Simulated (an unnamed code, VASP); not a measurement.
# Si31C35: VASP beside the unnamed code

```xyz
66
Lattice="8.6580 0.0000 0.0000 0.0000 8.6580 0.0000 0.0000 0.0000 8.6580" Properties=species:S:1:pos:R:3 pbc="T T T"
C     0.0000   -0.6678    0.0000
C     1.3187    1.2842    1.3187
C     1.0581    1.0640    5.4379
C     1.1084    5.3477    1.1084
C     1.0808    5.3984    5.4071
C     5.4379    1.0640    1.0581
C     5.3717    1.0818    5.3717
C     5.4071    5.3984    1.0808
C     5.3981    5.4161    5.3981
C     1.1026    3.2757    3.3090
C     1.0787    3.2301    7.5794
C     1.0890    7.5633    3.2442
C     1.0069    7.3870    7.6511
C     5.4173    3.2432    3.2407
C     5.3490    3.2757    7.5555
C     5.4439    7.5751    3.2141
C     5.4138    7.5633    7.5690
C     3.2863    1.0818    3.2863
C     3.2202    1.0640    7.6000
C     3.2599    5.4161    3.2599
C     3.2509    5.3984    7.5772
C     7.6000    1.0640    3.2202
C     7.3393    1.2842    7.3393
C     7.5772    5.3984    3.2509
C     7.5497    5.3477    7.5497
C     3.3090    3.2757    1.1026
C     3.2407    3.2432    5.4173
C     3.2442    7.5633    1.0890
C     3.2141    7.5751    5.4439
C     7.5794    3.2301    1.0787
C     7.5555    3.2757    5.3490
C     7.6511    7.3870    1.0069
C     7.5690    7.5633    5.4138
C     0.4534    0.6405    0.4534
C    -0.4534    0.6405   -0.4534
Si    0.0000   -0.0168    4.3290
Si    0.0000    4.3118    0.0000
Si    0.0000    4.3485    4.3290
Si    4.3290   -0.0168    0.0000
Si    4.3290   -0.0145    4.3290
Si    4.3290    4.3485    0.0000
Si    4.3290    4.3198    4.3290
Si    0.0216    2.2343    2.2396
Si   -0.0216    2.2343    6.4185
Si    0.0299    6.4228    2.1827
Si   -0.0299    6.4228    6.4753
Si    4.3575    2.1473    2.1695
Si    4.3005    2.1473    6.4885
Si    4.3423    6.4847    2.1646
Si    4.3157    6.4847    6.4934
Si    2.2395   -0.0091    2.2395
Si    2.0827   -0.0363    6.5753
Si    2.1952    4.3109    2.1952
Si    2.1620    4.3259    6.4960
Si    6.5753   -0.0363    2.0827
Si    6.4185   -0.0091    6.4185
Si    6.4960    4.3259    2.1620
Si    6.4628    4.3109    6.4628
Si    2.2396    2.2343    0.0216
Si    2.1695    2.1473    4.3575
Si    2.1827    6.4228    0.0299
Si    2.1646    6.4847    4.3423
Si    6.4185    2.2343   -0.0216
Si    6.4885    2.1473    4.3005
Si    6.4753    6.4228   -0.0299
Si    6.4934    6.4847    4.3157
```

Alike in both runs: functional LDA; k mesh 2 × 2 × 2; no spin polarisation.

The unnamed code relaxed the structure, and its values are those at the end. VASP's run is a single point on that final structure, the one shown.

|  | VASP | unnamed code |
| --- | --- | --- |
| version | VASP 6.6.1 | unnamed code |
| potentials or method | VASP PAW LDA potentials, release 64 (C, Si), cutoff 520 eV | scalar-relativistic, plane waves, PAW |
| occupations | gaussian, width 0.01 eV | fixed |
| valence electrons in the cell | 264 | 264 |

|  | VASP | unnamed code | unnamed code less VASP |
| --- | --- | --- | --- |
| gap on the k mesh at the Fermi level (eV) | 1.02 | 1.03 | +0.012 |
| least direct gap on the mesh (eV) | 1.43 | 1.44 | +0.013 |
| rms of the force components (eV/Å) | 0.013 | 0.000 | -0.0129 |

LDA's correlation is that of Perdew and Zunger in VASP and of Perdew and Wang (1992) in the unnamed code. The unnamed code's warnings: metallic iterate.

Time and hardware:

- unnamed code: 87 s of wall time on 8 threads of an Arm Neoverse V1, started by `dft run input.yaml --threads 8 --pin off --max-ram 20480MiB --backend cpu --events-out ev --progress --plain --runs-dir out`.

Each run was timed once on a host shared with other jobs, which can slow it. The unnamed code's time covers its whole relaxation, of 8 steps. The unnamed code was a development build. These times show the scale of the cost.
